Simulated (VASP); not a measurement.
# TiO2 (P4_2/mnm) in VASP: further runs

Runs on TiO2. Level: PBE. Tasks: single point.

Program: VASP 6.6.1. These are calculated values, not measurements. Logs are shortened: lines on timing, memory, paths and dates and some standing lists are left out, and cuts for length are marked.

## (1) The cell of the first run

The structure is tetragonal, space group P4_2/mnm (No. 136). Conventional cell: a = 4.592 Å, b = 4.592 Å, c = 2.977 Å, α = 90.00°, β = 90.00°, γ = 90.00°. Ti (site symmetry mmm) has 6 O at 1.95 to 1.98 Å within 2.6 Å. O (site symmetry m2m) has 3 Ti at 1.95 to 1.98 Å and 1 O at 2.53 Å within 2.6 Å.

## (2) Single point, PBE

Contents of INCAR:

```
PREC = Accurate
ENCUT = 600
EDIFF = 1E-6
ISMEAR = 0
SIGMA = 0.05
LREAL = False
LASPH = True
NELM = 120
ALGO = Normal
ISIF = 2
LWAVE = False
LCHARG = False
GGA = PE
NBANDS = 33
GGA_COMPAT = False
```

Contents of KPOINTS:

```
regular mesh
0
Gamma
  4 4 6
```

Contents of POSCAR:

```
TiO2
1.0
    4.5922000000      0.0000000000      0.0000000000
    0.0000000000      4.5922000000      0.0000000000
    0.0000000000      0.0000000000      2.9771160000
Ti O
2 4
Direct
    0.0000000000      0.0000000000      0.0000000000
    0.5000000000      0.5000000000      0.5000000000
    0.3049600000      0.3049600000      0.0000000000
    0.1950400000      0.8049600000      0.5000000000
    0.6950400000      0.6950400000      0.0000000000
    0.8049600000      0.1950400000      0.5000000000
```

Potentials or basis: VASP PAW PBE potentials, release 64 (Ti_sv, O).

The run is started by

```sh
$ cat potpaw_PBE.64/Ti_sv/POTCAR potpaw_PBE.64/O/POTCAR > POTCAR
$ mpirun -np 1 vasp_std > vasp.out
```

OUTCAR:

```text
PREC = Accurate
   ENCUT = 600
   EDIFF = 1E-6
   ISMEAR = 0
   LREAL = False
   LASPH = True
   NELM = 120
   ISIF = 2
   GGA = PE

 ion  position               nearest neighbor table
   1  0.000  0.000  0.000-   4 1.95   6 1.95   4 1.95   6 1.95   5 1.98   3 1.98
   2  0.500  0.500  0.500-   3 1.95   5 1.95   3 1.95   5 1.95   4 1.98   6 1.98
   3  0.305  0.305  0.000-   2 1.95   2 1.95   1 1.98
   4  0.195  0.805  0.500-   1 1.95   1 1.95   2 1.98
   5  0.695  0.695  0.000-   2 1.95   2 1.95   1 1.98
   6  0.805  0.195  0.500-   1 1.95   1 1.95   2 1.98

  LATTYP: Found a simple tetragonal cell.
 ALAT       =     4.5922000000
 C/A-ratio  =     0.6482984191

  Lattice vectors:

 A1 = (   4.5922000000,   0.0000000000,   0.0000000000)
 A2 = (   0.0000000000,   4.5922000000,   0.0000000000)
 A3 = (   0.0000000000,   0.0000000000,   2.9771160000)

Analysis of symmetry for initial positions (statically):
=====================================================================
 Subroutine PRICEL returns:
 Original cell was already a primitive cell.

 Routine SETGRP: Setting up the symmetry group for a
 simple tetragonal supercell.

 Subroutine GETGRP returns: Found 16 space group operations
 (whereof  8 operations were pure point group operations)
 out of a pool of 16 trial point group operations.

The static configuration has the point symmetry D_2h.
 The point group associated with its full space group is D_4h.

Analysis of symmetry for dynamics (positions and initial velocities):
=====================================================================
 Subroutine PRICEL returns:
 Original cell was already a primitive cell.

 Routine SETGRP: Setting up the symmetry group for a
 simple tetragonal supercell.

 Subroutine GETGRP returns: Found 16 space group operations
 (whereof  8 operations were pure point group operations)
 out of a pool of 16 trial point group operations.

The dynamic configuration has the point symmetry D_2h.
 The point group associated with its full space group is D_4h.

 Subroutine INISYM returns: Found 16 space group operations
 (whereof  8 operations are pure point group operations),
 and found     1 'primitive' translations

----------------------------------------------------------------------------------------

                                     Primitive cell

  volume of cell :      62.7823

  direct lattice vectors                    reciprocal lattice vectors
     4.592200000  0.000000000  0.000000000     0.217760550  0.000000000  0.000000000
     0.000000000  4.592200000  0.000000000     0.000000000  0.217760550  0.000000000
     0.000000000  0.000000000  2.977116000     0.000000000  0.000000000  0.335895545

  length of vectors
     4.592200000  4.592200000  2.977116000     0.217760550  0.217760550  0.335895545

  position of ions in fractional coordinates (direct lattice)
     0.000000000  0.000000000  0.000000000
     0.500000000  0.500000000  0.500000000
     0.304960000  0.304960000  0.000000000
     0.195040000  0.804960000  0.500000000
     0.695040000  0.695040000  0.000000000
     0.804960000  0.195040000  0.500000000

  ion indices of the primitive-cell ions
   primitive index   ion index
                 1           1
                 2           2
                 3           3
                 4           4
                 5           5
                 6           6

----------------------------------------------------------------------------------------

 KPOINTS: regular mesh

Automatic generation of k-mesh.
 Grid dimensions read from file:
 generate k-points for:    4    4    6

 Generating k-lattice:

  Cartesian coordinates                     Fractional coordinates (reciprocal lattice)
     0.054440138  0.000000000  0.000000000     0.250000000  0.000000000  0.000000000
     0.000000000  0.054440138  0.000000000     0.000000000  0.250000000  0.000000000
     0.000000000  0.000000000  0.055982591     0.000000000  0.000000000  0.166666667

  Length of vectors
     0.054440138  0.054440138  0.055982591

  Shift w.r.t. Gamma in fractional coordinates (k-lattice)
     0.000000000  0.000000000  0.000000000

 Subroutine IBZKPT returns following result:
 ===========================================

 Found     24 irreducible k-points:

 Following reciprocal coordinates:
            Coordinates               Weight
  0.000000  0.000000  0.000000      1.000000
  0.250000  0.000000  0.000000      4.000000
  0.500000  0.000000  0.000000      2.000000
  0.250000  0.250000  0.000000      4.000000
  0.500000  0.250000  0.000000      4.000000
  0.500000  0.500000  0.000000      1.000000
[... 16 lines left out ...]
  0.500000  0.250000  0.500000      4.000000
  0.500000  0.500000  0.500000      1.000000
   k-points           NKPTS =     24   k-points in BZ     NKDIM =     24   number of bands    NBANDS=     33
   number of dos      NEDOS =    301   number of ions     NIONS =      6
   total plane-waves  NPLWV =  38400
   dimension x,y,z NGX =    40 NGY =   40 NGZ =   24
   dimension x,y,z NGXF=    80 NGYF=   80 NGZF=   48
   ions per type =               2   4
   NGX,Y,Z   is equivalent  to a cutoff of  14.48, 14.48, 13.40 a.u.
   NGXF,Y,Z  is equivalent  to a cutoff of  28.96, 28.96, 26.80 a.u.
 SYSTEM =  unknown system
   PREC   = accura    normal or accurate (medium, high low for compatibility)
   ISTART =      0    job   : 0-new  1-cont  2-samecut
   ICHARG =      2    charge: 1-file 2-atom 10-const
   ISPIN  =      1    spin polarized calculation?
   LNONCOLLINEAR =      F non collinear calculations
   LSORBIT =      F    spin-orbit coupling
   LASPH  =      T    aspherical Exc in radial PAW
   ENCUT  =  600.0 eV  44.10 Ry    6.64 a.u.   9.17  9.17  5.95*2*pi/ulx,y,z
   NELM   =    120;   NELMIN=  2; NELMDL= -5     # of ELM steps
   EDIFF  = 0.1E-05   stopping-criterion for ELM
   LREAL  =      F    real-space projection
   EDIFFG = 0.1E-04   stopping-criterion for IOM
   NSW    =      0    number of steps for IOM
   IBRION =     -1    ionic relax: 0-MD 1-quasi-New 2-CG
   NFREE  =      0    steps in history (QN), initial steepest desc. (CG)
   ISIF   =      2    stress and relaxation
   ISYM   =      2    0-nonsym 1-usesym 2-fastsym
   POTIM  = 0.5000    time-step for ionic-motion
   TEBEG  =    0.0;   TEEND  =   0.0 temperature during run
   PSTRESS=    0.0 pullay stress
   NELECT =      48.0000    total number of electrons
   NUPDOWN=      -1.0000    fix difference up-down
   EMIN   =  10.00;   EMAX   =-10.00  energy-range for DOS
   EFERMI =   0.00;   METHOD = LEGACY
   ISMEAR =     0;   SIGMA  =   0.05  broadening in eV -4-tet -1-fermi 0-gaus
   EFERMI_NEDOS =   21; number of points for ismear=-14 and -15
   IALGO  =     38    algorithm
   IMIX   =      4    mixing-type and parameters
     AMIX     =   0.40;   BMIX     =  1.00
     AMIX_MAG =   1.60;   BMIX_MAG =  1.00
  volume/ion in A,a.u.               =      10.46        70.61
  Fermi-wavevector in a.u.,A,eV,Ry     =   1.496957  2.828839 30.489046  2.240882
  Thomas-Fermi vector in A             =   2.608907
   LORBIT       =      0    0 simple, 1 ext, 2 COOP (PROOUT), +10 PAW based schemes
   GGA     = PE    functional components
   LHFCALC =     F    Hartree Fock is set to
   AEXX    =    0.0000 exact exchange contribution
   IVDW    =     0    specifies the selected vdW correction
   LEPSILON=     F    determine dielectric tensor
   LRPA    =     F    only Hartree local field effects (RPA)
 non-spin polarized calculation
 Gauss-broadening in eV      SIGMA  =   0.05
  energy-cutoff  :      600.00
  volume of cell :       62.78
 maximum number of plane-waves:      2120
 NGX is ok and might be reduce to    40

 number of electron      47.9999991 magnetization

 Free energy of the ion-electron system (eV)
  ---------------------------------------------------
  ext. energy  EPLUGINS =         0.00000000
  ---------------------------------------------------
  free energy    TOTEN  =       -53.66106916 eV

  energy without entropy =      -53.66106916  energy(sigma->0) =      -53.66106916

 E-fermi :   5.1989     XC(G=0): -11.3846

 val. band max:        4.8123707916   @ k =   0.0000   0.0000   0.0000
 cond. band min:       6.6554913707   @ k =   0.0000   0.0000   0.0000
 fundamental gap:      1.8431205791
 Fermi energy:         5.1988709211

 k-point     1 :       0.0000    0.0000    0.0000
  band No.  band energies     occupation
      1     -52.1505      2.00000
      2     -52.1337      2.00000
      3     -28.4532      2.00000
      4     -28.4532      2.00000
      5     -28.2909      2.00000
      6     -28.2909      2.00000
[... 25 lines left out ...]
     32      11.3439      0.00000
     33      11.3445      0.00000

 k-point     2 :       0.2500    0.0000    0.0000
  band No.  band energies     occupation
      1     -52.1480      2.00000
      2     -52.1361      2.00000
      3     -28.4346      2.00000
      4     -28.4330      2.00000
      5     -28.3132      2.00000
      6     -28.3115      2.00000
[... 25 lines left out ...]
     32      11.1558      0.00000
     33      11.1909      0.00000

 k-point     3 :       0.5000    0.0000    0.0000
  band No.  band energies     occupation
      1     -52.1420      2.00000
      2     -52.1420      2.00000
      3     -28.4023      2.00000
      4     -28.4023      2.00000
      5     -28.3459      2.00000
      6     -28.3459      2.00000
[... 25 lines left out ...]
     32      10.8495      0.00000
     33      10.9861      0.00000

 k-point     4 :       0.2500    0.2500    0.0000
  band No.  band energies     occupation
      1     -52.1462      2.00000
      2     -52.1378      2.00000
      3     -28.4592      2.00000
      4     -28.4027      2.00000
      5     -28.3455      2.00000
      6     -28.2872      2.00000
[... 673 lines left out ...]
     32      10.6044      0.00000
     33      10.6829      0.00000

 k-point    23 :       0.5000    0.2500    0.5000
  band No.  band energies     occupation
      1     -52.1047      2.00000
      2     -52.1047      2.00000
      3     -28.6677      2.00000
      4     -28.6677      2.00000
      5     -28.3086      2.00000
      6     -28.3086      2.00000
[... 25 lines left out ...]
     32       9.9288      0.00000
     33      11.4707      0.00000

 k-point    24 :       0.5000    0.5000    0.5000
  band No.  band energies     occupation
      1     -52.1046      2.00000
      2     -52.1046      2.00000
      3     -28.6615      2.00000
      4     -28.6615      2.00000
      5     -28.3148      2.00000
      6     -28.3148      2.00000
[... 25 lines left out ...]
     32      10.6656      0.00000
     33      10.6687      0.00000

------------------------ aborting loop because EDIFF is reached ----------------------------------------

  FORCE on cell =-STRESS in cart. coord.  units (eV):
  Direction    XX          YY          ZZ          XY          YZ          ZX
  --------------------------------------------------------------------------------------
  -------------------------------------------------------------------------------------
  Total        1.8730373      1.8730373      0.8362696     -0.0000000      0.0000000      0.0000000
  in kB       47.7990929     47.7990929     21.3412348     -0.0000000      0.0000000      0.0000000
  external PRESSURE =      38.9798068 kB  Pullay stress =       0.0000000 kB

 VOLUME and BASIS-vectors are now :
 -----------------------------------------------------------------------------
  energy-cutoff  :      600.00
  volume of cell :       62.78
      direct lattice vectors                 reciprocal lattice vectors
     4.592200000  0.000000000  0.000000000     0.217760550  0.000000000  0.000000000
     0.000000000  4.592200000  0.000000000     0.000000000  0.217760550  0.000000000
     0.000000000  0.000000000  2.977116000     0.000000000  0.000000000  0.335895545

 POSITION                                       TOTAL-FORCE (eV/Angst)
 -----------------------------------------------------------------------------------
      0.00000      0.00000      0.00000        -0.000000     -0.000000      0.000000
      2.29610      2.29610      1.48856        -0.000000     -0.000000      0.000000
      1.40044      1.40044      0.00000        -0.060132     -0.060132     -0.000000
      0.89566      3.69654      1.48856         0.060132     -0.060132      0.000000
      3.19176      3.19176      0.00000         0.060132      0.060132      0.000000
      3.69654      0.89566      1.48856        -0.060132      0.060132      0.000000
 -----------------------------------------------------------------------------------
    total drift:                               -0.000000     -0.000000     -0.000000

  FREE ENERGIE OF THE ION-ELECTRON SYSTEM (eV)
  ---------------------------------------------------
  free  energy   TOTEN  =       -53.6610691640 eV

  energy  without entropy=      -53.6610691640  energy(sigma->0) =      -53.66106916
```

Run time: 52 s. Hardware: 1 thread of Intel Xeon 8481C, shared host; peak memory 0.21 GiB.

What came out:

```yaml
Free_energy: -53.6611 eV
Pressure: 3.9 GPa
Largest_force: 0.085 eV/Å
Band_gap_on_the_k_mesh: 1.84 eV
```

Forces in eV/Å, atoms in the order of the input:
```
Ti   0.000  0.000  0.000
Ti   0.000  0.000  0.000
O   -0.060 -0.060  0.000
O    0.060 -0.060  0.000
O    0.060  0.060  0.000
O   -0.060  0.060  0.000
```

Levels at points of the mesh, in eV from the valence-band top:
```csv
k point,band 21,band 22,band 23,band 24,band 25,band 26,band 27,band 28
"(0.00, 0.00, 0.00)",-0.73,-0.45,-0.45,0.00,1.84,2.16,2.35,2.44
"(0.50, 0.00, 0.00)",-1.68,-1.68,-0.75,-0.75,2.51,2.51,2.96,2.96
"(0.50, 0.50, 0.00)",-1.35,-1.35,-1.05,-1.05,1.89,1.89,2.46,2.46
"(0.00, 0.00, 0.50)",-2.37,-2.37,-1.42,-1.42,2.93,2.93,3.06,3.06
"(0.50, 0.00, 0.50)",-2.04,-2.04,-1.04,-1.04,1.88,1.88,3.09,3.09
"(0.50, 0.50, 0.50)",-1.29,-1.29,-0.67,-0.67,2.55,2.55,3.11,3.11
```

Caveat: the cell stands under pressure.

(Part 1 of 2 ends here.)
